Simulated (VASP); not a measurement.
# KBr (Pm-3m) in VASP: relaxation of cell and atoms with PBE

Aim: the relaxation of cell and atoms of KBr with PBE.

Everything below comes from runs of VASP 6.6.1. Logs are shortened: lines on timing, memory, paths and dates and some standing lists are left out, and cuts for length are marked.

### 1 The cell of the first run

It takes space group Pm-3m (No. 221, cubic). The conventional cell has a = 4.036 Å, b = 4.036 Å, c = 4.036 Å, α = 90.00°, β = 90.00°, γ = 90.00°. K (site symmetry m-3m) has 8 Br at 3.50 Å and 6 K at 4.04 Å within 4.6 Å. Br (site symmetry m-3m) has 8 K at 3.50 Å and 6 Br at 4.04 Å within 4.6 Å.

The cell was generated, and may not be a known phase.

### 2 Relaxation of cell and atoms, PBE

Input file INCAR:

```
SYSTEM = KBr
PREC     = Accurate       ! precision mode
ENCUT    = 500            ! plane-wave cutoff, eV
EDIFF    = 1E-7           ! SCF threshold, eV
ISMEAR   = 0              ! smearing method
SIGMA    = 0.15           ! smearing width, eV
LREAL    = .False.        ! projectors in reciprocal space
LASPH    = .True.         ! aspherical terms in the spheres
NELM     = 120            ! most SCF steps
ALGO     = Normal         ! electronic algorithm
ISIF     = 3              ! what is computed and relaxed
LWAVE    = .False.        ! write WAVECAR
LCHARG   = .False.        ! write CHGCAR
GGA      = PE             ! functional
IBRION   = 2              ! ionic algorithm
NSW      = 36             ! ionic steps
EDIFFG   = -0.08          ! ionic threshold
GGA_COMPAT= .False.      
NELMIN   = 4
```

Input file KPOINTS:

```
Automatic mesh
0
Gamma
  4 4 4
  0 0 0
```

Input file POSCAR:

```
KBr
1.0
    4.0364039800      0.0000000000      0.0000000000
    0.0000000000      4.0364039800      0.0000000000
    0.0000000000      0.0000000000      4.0364039800
K Br
1 1
Direct
    0.5000000000      0.5000000000      0.5000000000
    0.0000000000      0.0000000000      0.0000000000
```

Potentials or basis: VASP PAW PBE potentials, release 64 (K_sv, Br).

On the command line:

```
$ cat potpaw_PBE.64/K_sv/POTCAR potpaw_PBE.64/Br/POTCAR > POTCAR
$ mpirun -np 1 vasp_std > vasp.out
```

OUTCAR:

```text
SYSTEM = KBr
   PREC = Accurate
   ENCUT = 500
   EDIFF = 1E-7
   ISMEAR = 0
   LREAL = .False.
   LASPH = .True.
   NELM = 120
   ISIF = 3
   GGA = PE
   IBRION = 2
   NSW = 36
   EDIFFG = -0.08
   NELMIN = 4

 ion  position               nearest neighbor table
   1  0.500  0.500  0.500-
   2  0.000  0.000  0.000-

  LATTYP: Found a simple cubic cell.
 ALAT       =     4.0364039800

  Lattice vectors:

 A1 = (   4.0364039800,   0.0000000000,   0.0000000000)
 A2 = (   0.0000000000,   4.0364039800,   0.0000000000)
 A3 = (   0.0000000000,   0.0000000000,   4.0364039800)

Analysis of symmetry for initial positions (statically):
=====================================================================
 Subroutine PRICEL returns:
 Original cell was already a primitive cell.

 Routine SETGRP: Setting up the symmetry group for a
 simple cubic supercell.

 Subroutine GETGRP returns: Found 48 space group operations
 (whereof 48 operations were pure point group operations)
 out of a pool of 48 trial point group operations.

The static configuration has the point symmetry O_h .

Analysis of symmetry for dynamics (positions and initial velocities):
=====================================================================
 Subroutine PRICEL returns:
 Original cell was already a primitive cell.

 Routine SETGRP: Setting up the symmetry group for a
 simple cubic supercell.

 Subroutine GETGRP returns: Found 48 space group operations
 (whereof 48 operations were pure point group operations)
 out of a pool of 48 trial point group operations.

The dynamic configuration has the point symmetry O_h .

 Subroutine INISYM returns: Found 48 space group operations
 (whereof 48 operations are pure point group operations),
 and found     1 'primitive' translations

----------------------------------------------------------------------------------------

                                     Primitive cell

  volume of cell :      65.7633

  direct lattice vectors                    reciprocal lattice vectors
     4.036403980  0.000000000  0.000000000     0.247745272  0.000000000  0.000000000
     0.000000000  4.036403980  0.000000000     0.000000000  0.247745272  0.000000000
     0.000000000  0.000000000  4.036403980     0.000000000  0.000000000  0.247745272

  length of vectors
     4.036403980  4.036403980  4.036403980     0.247745272  0.247745272  0.247745272

  position of ions in fractional coordinates (direct lattice)
     0.500000000  0.500000000  0.500000000
     0.000000000  0.000000000  0.000000000

  ion indices of the primitive-cell ions
   primitive index   ion index
                 1           1
                 2           2

----------------------------------------------------------------------------------------

 KPOINTS: Automatic mesh

Automatic generation of k-mesh.
 Grid dimensions read from file:
 generate k-points for:    4    4    4

 Generating k-lattice:

  Cartesian coordinates                     Fractional coordinates (reciprocal lattice)
     0.061936318  0.000000000  0.000000000     0.250000000  0.000000000  0.000000000
     0.000000000  0.061936318  0.000000000     0.000000000  0.250000000  0.000000000
     0.000000000  0.000000000  0.061936318     0.000000000  0.000000000  0.250000000

  Length of vectors
     0.061936318  0.061936318  0.061936318

  Shift w.r.t. Gamma in fractional coordinates (k-lattice)
     0.000000000  0.000000000  0.000000000

 Subroutine IBZKPT returns following result:
 ===========================================

 Found     10 irreducible k-points:

 Following reciprocal coordinates:
            Coordinates               Weight
  0.000000  0.000000  0.000000      1.000000
  0.250000  0.000000  0.000000      6.000000
  0.500000  0.000000  0.000000      3.000000
  0.250000  0.250000  0.000000     12.000000
  0.500000  0.250000  0.000000     12.000000
  0.500000  0.500000  0.000000      3.000000
  0.250000  0.250000  0.250000      8.000000
  0.500000  0.250000  0.250000     12.000000
  0.500000  0.500000  0.250000      6.000000
  0.500000  0.500000  0.500000      1.000000
   k-points           NKPTS =     10   k-points in BZ     NKDIM =     10   number of bands    NBANDS=     12
   number of dos      NEDOS =    301   number of ions     NIONS =      2
   total plane-waves  NPLWV =  27000
   dimension x,y,z NGX =    30 NGY =   30 NGZ =   30
   dimension x,y,z NGXF=    60 NGYF=   60 NGZF=   60
   ions per type =               1   1
   NGX,Y,Z   is equivalent  to a cutoff of  12.36, 12.36, 12.36 a.u.
   NGXF,Y,Z  is equivalent  to a cutoff of  24.71, 24.71, 24.71 a.u.
 SYSTEM =  KBr
   PREC   = accura    normal or accurate (medium, high low for compatibility)
   ISTART =      0    job   : 0-new  1-cont  2-samecut
   ICHARG =      2    charge: 1-file 2-atom 10-const
   ISPIN  =      1    spin polarized calculation?
   LNONCOLLINEAR =      F non collinear calculations
   LSORBIT =      F    spin-orbit coupling
   LASPH  =      T    aspherical Exc in radial PAW
   ENCUT  =  500.0 eV  36.75 Ry    6.06 a.u.   7.36  7.36  7.36*2*pi/ulx,y,z
   NELM   =    120;   NELMIN=  4; NELMDL= -5     # of ELM steps
   EDIFF  = 0.1E-06   stopping-criterion for ELM
   LREAL  =      F    real-space projection
   EDIFFG = -.8E-01   stopping-criterion for IOM
   NSW    =     36    number of steps for IOM
   IBRION =      2    ionic relax: 0-MD 1-quasi-New 2-CG
   NFREE  =      1    steps in history (QN), initial steepest desc. (CG)
   ISIF   =      3    stress and relaxation
   ISYM   =      2    0-nonsym 1-usesym 2-fastsym
   POTIM  = 0.5000    time-step for ionic-motion
   TEBEG  =    0.0;   TEEND  =   0.0 temperature during run
   PSTRESS=    0.0 pullay stress
   NELECT =      16.0000    total number of electrons
   NUPDOWN=      -1.0000    fix difference up-down
   EMIN   =  10.00;   EMAX   =-10.00  energy-range for DOS
   EFERMI =   0.00;   METHOD = LEGACY
   ISMEAR =     0;   SIGMA  =   0.15  broadening in eV -4-tet -1-fermi 0-gaus
   EFERMI_NEDOS =   21; number of points for ismear=-14 and -15
   IALGO  =     38    algorithm
   IMIX   =      4    mixing-type and parameters
     AMIX     =   0.40;   BMIX     =  1.00
     AMIX_MAG =   1.60;   BMIX_MAG =  1.00
  volume/ion in A,a.u.               =      32.88       221.90
  Fermi-wavevector in a.u.,A,eV,Ry     =   1.022006  1.931312 14.211240  1.044497
  Thomas-Fermi vector in A             =   2.155662
   LORBIT       =      0    0 simple, 1 ext, 2 COOP (PROOUT), +10 PAW based schemes
   GGA     = PE    functional components
   LHFCALC =     F    Hartree Fock is set to
   AEXX    =    0.0000 exact exchange contribution
   IVDW    =     0    specifies the selected vdW correction
   LEPSILON=     F    determine dielectric tensor
   LRPA    =     F    only Hartree local field effects (RPA)
 conjugate gradient relaxation of ions
 non-spin polarized calculation
 Gauss-broadening in eV      SIGMA  =   0.15
  energy-cutoff  :      500.00
  volume of cell :       65.76
 maximum number of plane-waves:      1743
 NGX is ok and might be reduce to    30

 number of electron      15.9999998 magnetization

 Free energy of the ion-electron system (eV)
  ---------------------------------------------------
  ext. energy  EPLUGINS =         0.00000000
  ---------------------------------------------------
  free energy    TOTEN  =        -6.07408463 eV

  energy without entropy =       -6.07408463  energy(sigma->0) =       -6.07408463

 E-fermi :   0.0260     XC(G=0):  -7.8452

 val. band max:       -0.7313210506   @ k =   0.5000   0.5000   0.0000
 cond. band min:       3.1449384441   @ k =   0.0000   0.0000   0.0000
 fundamental gap:      3.8762594947
 Fermi energy:         0.0259589288

 k-point     1 :       0.0000    0.0000    0.0000
  band No.  band energies     occupation
      1     -29.4002      2.00000
      2     -13.5161      2.00000
      3     -12.8241      2.00000
      4     -12.8241      2.00000
      5     -12.8241      2.00000
      6      -0.9934      2.00000
      7      -0.9934      2.00000
      8      -0.9934      2.00000
      9       3.1449      0.00000
     10       5.1139      0.00000
     11       5.1139      0.00000
     12       8.9289      0.00000

 k-point     2 :       0.2500    0.0000    0.0000
  band No.  band energies     occupation
      1     -29.3951      2.00000
      2     -13.6111      2.00000
      3     -12.8143      2.00000
      4     -12.8143      2.00000
      5     -12.7177      2.00000
      6      -1.9767      2.00000
      7      -0.9797      2.00000
      8      -0.9797      2.00000
      9       4.3360      0.00000
     10       5.5807      0.00000
     11       6.2226      0.00000
     12       8.8095      0.00000

 k-point     3 :       0.5000    0.0000    0.0000
  band No.  band energies     occupation
      1     -29.3899      2.00000
      2     -13.6962      2.00000
      3     -12.8045      2.00000
      4     -12.8045      2.00000
      5     -12.6168      2.00000
      6      -2.6884      2.00000
      7      -0.9667      2.00000
      8      -0.9667      2.00000
      9       5.7681      0.00000
     10       6.4407      0.00000
     11       6.9482      0.00000
     12       8.1796      0.00000
[... 76 lines left out ...]
 k-point     9 :       0.5000    0.5000    0.2500
  band No.  band energies     occupation
      1     -29.3757      2.00000
      2     -13.2087      2.00000
      3     -12.9506      2.00000
      4     -12.9506      2.00000
      5     -12.8627      2.00000
      6      -2.1417      2.00000
      7      -2.1417      2.00000
      8      -1.5338      2.00000
      9       5.3553      0.00000
     10       6.9537      0.00000
     11       6.9537      0.00000
     12       7.2830      0.00000

 k-point    10 :       0.5000    0.5000    0.5000
  band No.  band energies     occupation
      1     -29.3711      2.00000
      2     -13.1454      2.00000
      3     -12.9343      2.00000
      4     -12.9343      2.00000
      5     -12.9343      2.00000
      6      -2.1604      2.00000
      7      -2.1604      2.00000
      8      -2.1604      2.00000
      9       6.6806      0.00000
     10       6.6806      0.00000
     11       6.6806      0.00000
     12       8.6704      0.00000

------------------------ aborting loop because EDIFF is reached ----------------------------------------

  FORCE on cell =-STRESS in cart. coord.  units (eV):
  Direction    XX          YY          ZZ          XY          YZ          ZX
  --------------------------------------------------------------------------------------
  -------------------------------------------------------------------------------------
  Total        0.0375415      0.0375415      0.0375415      0.0000000      0.0000000      0.0000000
  in kB        0.9146154      0.9146154      0.9146154      0.0000000      0.0000000      0.0000000
  external PRESSURE =       0.9146154 kB  Pullay stress =       0.0000000 kB

 VOLUME and BASIS-vectors are now :
 -----------------------------------------------------------------------------
  energy-cutoff  :      500.00
  volume of cell :       65.76
      direct lattice vectors                 reciprocal lattice vectors
     4.036403980  0.000000000  0.000000000     0.247745272  0.000000000  0.000000000
     0.000000000  4.036403980  0.000000000     0.000000000  0.247745272  0.000000000
     0.000000000  0.000000000  4.036403980     0.000000000  0.000000000  0.247745272

 POSITION                                       TOTAL-FORCE (eV/Angst)
 -----------------------------------------------------------------------------------
      2.01820      2.01820      2.01820         0.000000      0.000000      0.000000
      0.00000      0.00000      0.00000         0.000000      0.000000      0.000000
 -----------------------------------------------------------------------------------
    total drift:                                0.000000      0.000000      0.000000

  FREE ENERGIE OF THE ION-ELECTRON SYSTEM (eV)
  ---------------------------------------------------
  free  energy   TOTEN  =        -6.0740846347 eV

  energy  without entropy=       -6.0740846347  energy(sigma->0) =       -6.07408463

 reached required accuracy - stopping structural energy minimisation
```

Wall time 11 s (1 thread of Intel Xeon 6975P-C (Granite Rapids), shared host); peak memory 0.16 GiB.

Results:

```yaml
Free_energy: -6.0741 eV
Pressure_after_relaxing: 0.1 GPa
Band_gap_on_the_k_mesh: 3.88 eV (least direct gap 4.14 eV)
```

Final structure:
```
K Br
1.0
     4.03640    0.00000    0.00000
     0.00000    4.03640    0.00000
     0.00000    0.00000    4.03640
K Br
1 1
Direct
  0.50000 0.50000 0.50000
  0.00000 0.00000 0.00000
```

Caveat: the relaxation stopped at its first step, so nothing moved. A k mesh can miss the band edges.
